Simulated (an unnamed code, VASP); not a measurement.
**Sc3Al in VASP and in the unnamed code**

```
Sc Al
1.0
     4.37479    0.00000    0.00000
     0.00000    4.37479    0.00000
     0.00000    0.00000    4.37479
Sc Al
3 1
Cartesian
  2.1874 0.0000 2.1874
  0.0000 2.2374 2.1874
  2.1874 2.1374 0.0000
  0.0000 0.0000 0.0000
```

Change from the starting cell: mode 4 (189.8 1/cm) frozen in, largest displacement +0.050 Å.

Alike in both runs: task single point; functional PBEsol; k mesh 12 × 12 × 12; occupations gaussian, width 0.15 eV; no spin polarisation.

|  | VASP | unnamed code |
| --- | --- | --- |
| version | VASP 6.6.1 | unnamed code |
| potentials or method | VASP PAW PBE potentials, release 64 (Sc_sv, Al) | scalar-relativistic, plane waves, PAW |
| plane-wave cutoff (eV) | 520 | 420 |
| valence electrons in the cell | 36 | 36 |

```csv
,VASP,unnamed code,unnamed code less VASP
gap on the k mesh at the Fermi level (eV),none,none,-
pressure (GPa),0.1,0.1,-0.08
rms of the force components (eV/Å),0.122,0.122,-0.0002
```

VASP's potentials were made for PBE, not for PBEsol. Atom by atom the forces differ by 0.000 eV/Å (rms over components). A gap of «none» marks a metal or a gap that the smearing closes.

How long it took:

|  | VASP | unnamed code |
| --- | --- | --- |
| wall time | not given | 13 s |
| run on | 1 core | 2 threads |
| processor | Intel Xeon Platinum 8375C (Ice Lake) | Arm Neoverse V2 |
| launch command | `mpirun -np 1 vasp_std > vasp.out` | `dft run input.yaml --threads 2 --pin off --max-ram 5120MiB --backend cpu --events-out ev --progress --plain --runs-dir out` |

Each run was timed once on a host shared with other jobs, which can slow it. A run may also have computed things that aren't shown. The unnamed code was a development build.
